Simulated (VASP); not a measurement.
# Si3Ge3N8 (Pm) in VASP: single point with r2SCAN

Aim: the single point of Si3Ge3N8 with r2SCAN.

All numbers are computed with VASP 6.6.1; they aren't measurements. Logs are shortened: lines on timing, memory, paths and dates and some standing lists are left out, and cuts for length are marked.

## 1. The cell of the first run

Symmetry: Pm, No. 6, monoclinic system. Conventional cell: a = 7.809 Å, b = 2.992 Å, c = 7.835 Å, α = 90.00°, β = 119.88°, γ = 90.00°. Si (site symmetry m) has 4 N at 1.74 to 1.78 Å within 2.3 Å. Si (site symmetry m) has 4 N at 1.74 to 1.77 Å within 2.3 Å. Within 2.3 Å of Si (site symmetry m) lie 4 N at 1.73 to 1.78 Å. Within 2.4 Å of Ge (site symmetry m) lie 4 N at 1.80 to 1.85 Å. Within 2.4 Å of Ge (site symmetry m) lie 4 N at 1.81 to 1.83 Å. Within 2.4 Å of Ge (site symmetry m) lie 4 N at 1.80 to 1.82 Å. Within 2.3 Å of N (site symmetry m) lie 1 Si at 1.74 Å and 2 Ge at 1.82 to 1.83 Å. Within 2.3 Å of N (site symmetry m) lie 2 Si at 1.74 Å and 1 Ge at 1.82 Å.

## 2. Single point, r2SCAN

Contents of POSCAR:

```
Si3Ge3N8
1.0
    7.8362913329      0.0000000000      0.0149369467
    0.0000000000      2.9924982283      0.0000000000
   -3.9052126996      0.0000000000      6.7621360197
Si Ge N
3 3 8
Direct
    0.5975010273      0.5000000000      0.8272744092
    0.8223857321      0.0000000000      0.2291591310
    0.7649040643      0.0000000000      0.5943629189
    0.2280508876      0.5000000000      0.4044053906
    0.1698646462      0.5000000000      0.7652074537
    0.4135750692      0.0000000000      0.1759838688
    0.3430117398      0.5000000000      0.6730826269
    0.6785707843      0.0000000000      0.3417842442
    0.6976291967      0.5000000000      0.6683609850
    0.6722934286      0.0000000000      0.9692930239
    0.0183161112      0.0000000000      0.6992434512
    0.9576315409      0.5000000000      0.2953851440
    0.2982476888      0.0000000000      0.3272633251
    0.3380180831      0.5000000000      0.0291940275
```

Contents of INCAR.step1:

```
PREC = Accurate
ENCUT = 520
ISMEAR = -1
SIGMA = 0.02
LREAL = F
LASPH = T
NELM = 80
NBANDS = 60
GGA = PE
ALGO = Normal
EDIFF = 1E-4
LWAVE = T
LCHARG = F
```

Contents of INCAR.step2:

```
PREC = Accurate
ENCUT = 520
EDIFF = 1E-6
ISMEAR = -1
SIGMA = 0.02
LREAL = F
LASPH = T
NELM = 80
ALGO = Normal
ISIF = 2
LWAVE = F
LCHARG = F
METAGGA = R2SCAN
LMIXTAU = T
NBANDS = 60
ISTART = 1
```

Contents of KPOINTS:

```
regular mesh
0
Gamma
  4 8 4
```

Potentials or basis: VASP PAW PBE potentials, release 64 (Si, Ge_d, N).

Started as:

```bash
$ cat potpaw_PBE.64/Si/POTCAR potpaw_PBE.64/Ge_d/POTCAR potpaw_PBE.64/N/POTCAR > POTCAR
$ cp INCAR.step1 INCAR
$ mpirun -np 1 vasp_std > vasp.out
$ cp INCAR.step2 INCAR
$ mpirun -np 1 vasp_std > vasp.out
```

OUTCAR:

```text
PREC = Accurate
   ENCUT = 520
   EDIFF = 1E-6
   ISMEAR = -1
   LREAL = F
   LASPH = T
   NELM = 80
   ISIF = 2
   METAGGA = R2SCAN
   ISTART = 1

 ion  position               nearest neighbor table
   1  0.598  0.500  0.827-   7 1.74   9 1.77  10 1.78  10 1.78   3 3.11   3 3.11   2 3.11   2 3.11

   2  0.822  0.000  0.229-   8 1.74  12 1.76  12 1.76  10 1.77   6 3.02   3 3.10   1 3.11   1 3.11

   3  0.765  0.000  0.594-  11 1.73   8 1.74   9 1.78   9 1.78   2 3.10   1 3.11   1 3.11
   4  0.228  0.500  0.404-  13 1.80  13 1.80   7 1.82  12 1.85
   5  0.170  0.500  0.765-  14 1.81  11 1.82  11 1.82   7 1.83
   6  0.414  0.000  0.176-  14 1.80  14 1.80  13 1.81   8 1.82   2 3.02
   7  0.343  0.500  0.673-   1 1.74   4 1.82   5 1.83
   8  0.679  0.000  0.342-   3 1.74   2 1.74   6 1.82
   9  0.698  0.500  0.668-   1 1.77   3 1.78   3 1.78
  10  0.672  0.000  0.969-   2 1.77   1 1.78   1 1.78
  11  0.018  0.000  0.699-   3 1.73   5 1.82   5 1.82
  12  0.958  0.500  0.295-   2 1.76   2 1.76   4 1.85
  13  0.298  0.000  0.327-   4 1.80   4 1.80   6 1.81
  14  0.338  0.500  0.029-   6 1.80   6 1.80   5 1.81

  LATTYP: Found a simple monoclinic cell.
 ALAT       =     7.8087879839
 B/A-ratio  =     0.3832218565
 C/A-ratio  =     1.0033148260
 COS(beta)  =    -0.4981389419

  Lattice vectors:

 A1 = (  -3.9052126996,   0.0000000000,   6.7621360197)
 A2 = (   0.0000000000,   2.9924982283,   0.0000000000)
 A3 = (  -3.9310786333,   0.0000000000,  -6.7770729664)

Analysis of symmetry for initial positions (statically):
=====================================================================
 Subroutine PRICEL returns:
 Original cell was already a primitive cell.

 Routine SETGRP: Setting up the symmetry group for a
 simple monoclinic supercell.

 Subroutine GETGRP returns: Found  2 space group operations
 (whereof  2 operations were pure point group operations)
 out of a pool of  4 trial point group operations.

The static configuration has the point symmetry C_1h.

Analysis of symmetry for dynamics (positions and initial velocities):
=====================================================================
 Subroutine PRICEL returns:
 Original cell was already a primitive cell.

 Routine SETGRP: Setting up the symmetry group for a
 simple monoclinic supercell.

 Subroutine GETGRP returns: Found  2 space group operations
 (whereof  2 operations were pure point group operations)
 out of a pool of  4 trial point group operations.

The dynamic configuration has the point symmetry C_1h.

 Subroutine INISYM returns: Found  2 space group operations
 (whereof  2 operations are pure point group operations),
 and found     1 'primitive' translations

----------------------------------------------------------------------------------------

                                     Primitive cell

  volume of cell :     158.7472

  direct lattice vectors                    reciprocal lattice vectors
     7.836291333  0.000000000  0.014936947     0.127471065  0.000000000  0.073616032
     0.000000000  2.992498228  0.000000000     0.000000000  0.334168953  0.000000000
    -3.905212700  0.000000000  6.762136020    -0.000281572  0.000000000  0.147719655

  length of vectors
     7.836305569  2.992498228  7.808787984     0.147201198  0.334168953  0.147719924

  position of ions in fractional coordinates (direct lattice)
     0.597501027  0.500000000  0.827274409
     0.822385732  0.000000000  0.229159131
     0.764904064  0.000000000  0.594362919
     0.228050888  0.500000000  0.404405391
     0.169864646  0.500000000  0.765207454
     0.413575069  0.000000000  0.175983869
     0.343011740  0.500000000  0.673082627
     0.678570784  0.000000000  0.341784244
     0.697629197  0.500000000  0.668360985
     0.672293429  0.000000000  0.969293024
     0.018316111  0.000000000  0.699243451
     0.957631541  0.500000000  0.295385144
     0.298247689  0.000000000  0.327263325
     0.338018083  0.500000000  0.029194027

  ion indices of the primitive-cell ions
   primitive index   ion index
                 1           1
                 2           2
                 3           3
                 4           4
                 5           5
                 6           6
                 7           7
                 8           8
                 9           9
                10          10
                11          11
                12          12
                13          13
                14          14

----------------------------------------------------------------------------------------

 KPOINTS: regular mesh

Automatic generation of k-mesh.
 Grid dimensions read from file:
 generate k-points for:    4    8    4

 Generating k-lattice:

  Cartesian coordinates                     Fractional coordinates (reciprocal lattice)
     0.031867766  0.000000000  0.018404008     0.250000000  0.000000000 -0.000000000
     0.000000000  0.041771119  0.000000000     0.000000000  0.125000000  0.000000000
    -0.000070393  0.000000000  0.036929914     0.000000000  0.000000000  0.250000000

  Length of vectors
     0.036800299  0.041771119  0.036929981

  Shift w.r.t. Gamma in fractional coordinates (k-lattice)
     0.000000000  0.000000000  0.000000000

 Subroutine IBZKPT returns following result:
 ===========================================

 Found     50 irreducible k-points:

 Following reciprocal coordinates:
            Coordinates               Weight
  0.000000  0.000000  0.000000      1.000000
  0.250000  0.000000  0.000000      2.000000
  0.500000  0.000000  0.000000      1.000000
  0.000000  0.125000  0.000000      2.000000
  0.250000  0.125000  0.000000      4.000000
  0.500000  0.125000  0.000000      2.000000
[... 16 lines left out ...]
 -0.250000  0.125000  0.250000      4.000000
  0.000000  0.250000  0.250000      4.000000
 [... further k-points ...]
   k-points           NKPTS =     50   k-points in BZ     NKDIM =     50   number of bands    NBANDS=     60
   number of dos      NEDOS =    301   number of ions     NIONS =     14
   total plane-waves  NPLWV =  86400
   dimension x,y,z NGX =    60 NGY =   24 NGZ =   60
   dimension x,y,z NGXF=   120 NGYF=   48 NGZF=  120
   ions per type =               3   3   8
   NGX,Y,Z   is equivalent  to a cutoff of  12.73, 13.33, 12.77 a.u.
   NGXF,Y,Z  is equivalent  to a cutoff of  25.46, 26.67, 25.55 a.u.
 SYSTEM =  unknown system
   PREC   = accura    normal or accurate (medium, high low for compatibility)
   ISTART =      1    job   : 0-new  1-cont  2-samecut
   ICHARG =      0    charge: 1-file 2-atom 10-const
   ISPIN  =      1    spin polarized calculation?
   LNONCOLLINEAR =      F non collinear calculations
   LSORBIT =      F    spin-orbit coupling
   LASPH  =      T    aspherical Exc in radial PAW
   ENCUT  =  520.0 eV  38.22 Ry    6.18 a.u.  14.57  5.56 14.52*2*pi/ulx,y,z
   NELM   =     80;   NELMIN=  2; NELMDL=  0     # of ELM steps
   EDIFF  = 0.1E-05   stopping-criterion for ELM
   LREAL  =      F    real-space projection
   EDIFFG = 0.1E-04   stopping-criterion for IOM
   NSW    =      0    number of steps for IOM
   IBRION =     -1    ionic relax: 0-MD 1-quasi-New 2-CG
   NFREE  =      0    steps in history (QN), initial steepest desc. (CG)
   ISIF   =      2    stress and relaxation
   ISYM   =      2    0-nonsym 1-usesym 2-fastsym
   POTIM  = 0.5000    time-step for ionic-motion
   TEBEG  =    0.0;   TEEND  =   0.0 temperature during run
   PSTRESS=    0.0 pullay stress
   NELECT =      94.0000    total number of electrons
   NUPDOWN=      -1.0000    fix difference up-down
   EMIN   =  10.00;   EMAX   =-10.00  energy-range for DOS
   EFERMI =   0.00;   METHOD = LEGACY
   ISMEAR =    -1;   SIGMA  =   0.02  broadening in eV -4-tet -1-fermi 0-gaus
   EFERMI_NEDOS =   21; number of points for ismear=-14 and -15
   IALGO  =     38    algorithm
   IMIX   =      4    mixing-type and parameters
     AMIX     =   0.40;   BMIX     =  1.00
     AMIX_MAG =   1.60;   BMIX_MAG =  1.00
  volume/ion in A,a.u.               =      11.34        76.52
  Fermi-wavevector in a.u.,A,eV,Ry     =   1.374724  2.597851 25.713174  1.889865
  Thomas-Fermi vector in A             =   2.500124
   LORBIT       =      0    0 simple, 1 ext, 2 COOP (PROOUT), +10 PAW based schemes
   METAGGA = R2SCAN    functional components
   LHFCALC =     F    Hartree Fock is set to
   AEXX    =    0.0000 exact exchange contribution
   IVDW    =     0    specifies the selected vdW correction
   LEPSILON=     F    determine dielectric tensor
   LRPA    =     F    only Hartree local field effects (RPA)
 non-spin polarized calculation
  energy-cutoff  :      520.00
  volume of cell :      158.75
 maximum number of plane-waves:      4325
 NGX is ok and might be reduce to    60
   NGX = 29   NGY = 11   NGZ = 29

 number of electron      94.0000003 magnetization

 Free energy of the ion-electron system (eV)
  ---------------------------------------------------
  ext. energy  EPLUGINS =         0.00000000
  ---------------------------------------------------
  free energy    TOTEN  =      -151.12271826 eV

  energy without entropy =     -151.12271826  energy(sigma->0) =     -151.12271826

 E-fermi :   6.1006     XC(G=0): -11.6091

 val. band max:        5.5920460676   @ k =   0.0000   0.1250   0.0000
 cond. band min:       9.4792457219   @ k =   0.0000   0.0000   0.0000
 fundamental gap:      3.8871996543
 Fermi energy:         6.1006379896

 k-point     1 :       0.0000    0.0000    0.0000
  band No.  band energies     occupation
      1     -19.4854      2.00000
      2     -19.4368      2.00000
      3     -19.3991      2.00000
      4     -19.3383      2.00000
      5     -19.3061      2.00000
      6     -19.2919      2.00000
[... 51 lines left out ...]
     58      14.4829      0.00000
     59      15.3736      0.00000

 k-point     2 :       0.2500    0.0000    0.0000
  band No.  band energies     occupation
      1     -19.4854      2.00000
      2     -19.4368      2.00000
      3     -19.3993      2.00000
      4     -19.3380      2.00000
      5     -19.3061      2.00000
      6     -19.2918      2.00000
[... 51 lines left out ...]
     58      14.2681      0.00000
     59      14.9424      0.00000

 k-point     3 :       0.5000    0.0000    0.0000
  band No.  band energies     occupation
      1     -19.4854      2.00000
      2     -19.4368      2.00000
      3     -19.3995      2.00000
      4     -19.3377      2.00000
      5     -19.3061      2.00000
      6     -19.2918      2.00000
[... 1238 lines left out ...]
      5     -19.3133      2.00000
      6     -19.2996      2.00000
[... 51 lines left out ...]
     58      14.0620      0.00000
     59      14.5494      0.00000

 k-point    24 :       0.0000    0.2500    0.2500
  band No.  band energies     occupation
      1     -19.4451      2.00000
      2     -19.4206      2.00000
      3     -19.3918      2.00000
      4     -19.3375      2.00000
      5     -19.2978      2.00000
      6     -19.2823      2.00000
[... 51 lines left out ...]
     58      13.9864      0.00000
     59      14.3875      0.00000

 [... further k-points ...]

 [bands above 59 left out]

------------------------ aborting loop because EDIFF is reached ----------------------------------------

  FORCE on cell =-STRESS in cart. coord.  units (eV):
  Direction    XX          YY          ZZ          XY          YZ          ZX
  --------------------------------------------------------------------------------------
  -------------------------------------------------------------------------------------
  Total        0.2751806      0.2255614      0.2478143      0.0000000      0.0000000      0.0217145
  in kB        2.7772963      2.2765081      2.5010983      0.0000000      0.0000000      0.2191568
  external PRESSURE =       2.5183009 kB  Pullay stress =       0.0000000 kB

 VOLUME and BASIS-vectors are now :
 -----------------------------------------------------------------------------
  energy-cutoff  :      520.00
  volume of cell :      158.75
      direct lattice vectors                 reciprocal lattice vectors
     7.836291333  0.000000000  0.014936947     0.127471065  0.000000000  0.073616032
     0.000000000  2.992498228  0.000000000     0.000000000  0.334168953  0.000000000
    -3.905212700  0.000000000  6.762136020    -0.000281572  0.000000000  0.147719655

 POSITION                                       TOTAL-FORCE (eV/Angst)
 -----------------------------------------------------------------------------------
      1.45151      1.49625      5.60307        -0.001402      0.000000     -0.006631
      5.54954      0.00000      1.56189        -0.002399      0.000000     -0.000183
      3.67290      0.00000      4.03059         0.000300      0.000000     -0.000229
      0.20778      1.49625      2.73805        -0.014210      0.000000      0.003117
     -1.65719      1.49625      5.17697         0.016847      0.000000     -0.002093
      2.55364      0.00000      1.19620         0.007559      0.000000      0.013528
      0.05941      1.49625      4.55660         0.045572      0.000000      0.036913
      3.98274      0.00000      2.32133         0.041528      0.000000      0.032542
      2.85673      1.49625      4.52997         0.000845      0.000000      0.001109
      1.48299      0.00000      6.56453         0.001557      0.000000      0.000860
     -2.58716      0.00000      4.72865        -0.059977      0.000000     -0.030584
      6.35074      1.49625      2.01174        -0.049487      0.000000     -0.027969
      1.05912      0.00000      2.21745         0.008588      0.000000     -0.006496
      2.53480      1.49625      0.20246         0.004680      0.000000     -0.013886
 -----------------------------------------------------------------------------------
    total drift:                                0.009448     -0.000000      0.019641

  FREE ENERGIE OF THE ION-ELECTRON SYSTEM (eV)
  ---------------------------------------------------
  free  energy   TOTEN  =      -151.1227182565 eV

  energy  without entropy=     -151.1227182565  energy(sigma->0) =     -151.12271826
```

Wall time 39 min (1 thread of Oxide Virtual Turin-like, shared host); peak memory 0.51 GiB.

What came out:

```yaml
Free_energy: -151.1227 eV
Pressure: 0.3 GPa
Largest_force: 0.067 eV/Å
Band_gap_on_the_k_mesh: 3.89 eV (least direct gap 3.94 eV)
```

Forces in eV/Å, atoms in the order of the input:
```
Si  -0.001  0.000 -0.007
Si  -0.002  0.000  0.000
Si   0.000  0.000  0.000
Ge  -0.014  0.000  0.003
Ge   0.017  0.000 -0.002
Ge   0.008  0.000  0.014
N    0.046  0.000  0.037
N    0.042  0.000  0.033
N    0.001  0.000  0.001
N    0.002  0.000  0.001
N   -0.060  0.000 -0.031
N   -0.049  0.000 -0.028
N    0.009  0.000 -0.006
N    0.005  0.000 -0.014
```

Levels at points of the mesh, in eV from the valence-band top:
```tsv
k point	band 45	band 46	band 47	band 48	band 49	band 50
(0.00, 0.00, 0.00)	-0.41	-0.34	-0.05	3.89	4.65	4.81
(0.50, 0.00, 0.00)	-0.53	-0.23	-0.09	4.42	4.97	5.16
(0.00, 0.50, 0.00)	-1.33	-1.21	-1.17	4.98	5.08	5.19
(0.50, 0.50, 0.00)	-1.23	-0.94	-0.93	4.96	5.02	5.73
(0.00, 0.00, 0.50)	-0.65	-0.23	-0.09	4.53	4.98	5.03
(0.50, 0.00, 0.50)	-0.62	-0.25	-0.07	4.48	4.89	5.06
(0.00, 0.50, 0.50)	-1.19	-1.02	-0.89	4.83	5.11	5.94
(0.50, 0.50, 0.50)	-1.22	-0.98	-0.88	4.76	5.17	5.83
```

Caveat: the PAW data sets were made with another functional, which shifts forces and pressure a little.
